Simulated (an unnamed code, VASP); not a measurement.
# One calculation of TiO2, two programs

File INCAR:

```
  PREC = Accurate
  ENCUT = 520
  EDIFF = 1E-7
  ISMEAR = 0
  SIGMA = 0.05
  LREAL = F
  LASPH = T
  NELM = 150
  ALGO = Normal
  ISIF = 2
  LWAVE = F
  LCHARG = F
  LMAXMIX = 4
  LDAU = T
  LDAUTYPE = 2
  LDAUL = 2 -1
  LDAUU = 4 0
  LDAUJ = 0 0
  LDAUPRINT = 1
  GGA = PE
  IVDW = 12
  NBANDS = 19
```

File KPOINTS:

```
Automatic mesh
0
Gamma
  12 12 12
```

The input POSCAR:

```
TiO2
1.0
    1.3564521831      0.7831480331      5.2960414737
   -1.3564521831      0.7831480331      5.2960414737
    0.0000000000     -1.5662960662      5.2960414737
Ti O
1 2
Direct
    0.0000000000      0.0000000000      0.0000000000
    0.6017580785      0.6017580785      0.6017580785
    0.3982419215      0.3982419215      0.3982419215
```

Input for the unnamed code:

```yaml
crystal:
  lattice:
    - [1.3564521831, 0.7831480331, 5.2960414737]
    - [-1.3564521831, 0.7831480331, 5.2960414737]
    - [0.0, -1.5662960662, 5.2960414737]
  atoms:
    - { symbol: Ti, position: [0.0, 0.0, 0.0] }
    - { symbol: O, position: [0.6017580785, 0.6017580785, 0.6017580785] }
    - { symbol: O, position: [0.3982419215, 0.3982419215, 0.3982419215] }
basis:
  ecutwfc: 520.0
kpoints:
  mp_grid: { grid: [12, 12, 12] }
hamiltonian:
  xc: pbe
  pseudopotentials: { kind: paw, paw: { folder: soft_1 } }
  dispersion: d3bj
  hubbard: { sites: [{ species: Ti, l: d, u_eff: 4.0 }] }
scf:
  occupations: { method: gaussian, width: 0.05 }
output:
  forces: true
  stress: true
  eigenvalues: true
```

Alike in both runs: task single point; functional PBE; dispersion D3(BJ); k mesh 12 × 12 × 12; occupations gaussian, width 0.05 eV; no spin polarisation; Hubbard terms Ti d U = 4.0 eV.

|  | VASP | unnamed code |
| --- | --- | --- |
| version | VASP 6.6.1 | unnamed code |
| potentials or method | VASP PAW PBE potentials, release 64 (Ti_sv, O) | scalar-relativistic, plane waves, PAW |
| plane-wave cutoff (eV) | 520 | 520 |
| valence electrons in the cell | 24 | 24 |

|  | VASP | unnamed code | unnamed code less VASP |
| --- | --- | --- | --- |
| gap on the k mesh at the Fermi level (eV) | 3.35 | 3.25 | -0.097 |
| least direct gap on the mesh (eV) | 3.93 | 3.79 | -0.142 |
| rms of the force components (eV/Å) | 0.938 | 0.662 | -0.2760 |

The programs project onto different local orbitals, so the same U acts differently, and such runs can settle in different states. Atom by atom the forces differ by 0.276 eV/Å (rms over components).

How long it took:

|  | unnamed code | VASP |
| --- | --- | --- |
| wall time | 21 s | not given |
| run on | 1 thread | 1 core |
| processor | Arm Neoverse N1 | Intel Xeon 6975P-C (Granite Rapids) |
| launch command | `dft run input.yaml --threads 1 --pin off --max-ram 2048MiB --backend cpu --events-out ev --progress --plain --runs-dir out` | `mpirun -np 1 vasp_std > vasp.out` |

Each time is that of a single run on a host shared with other jobs, which can slow it. A time includes anything else that the run computed. The unnamed code was a development build.
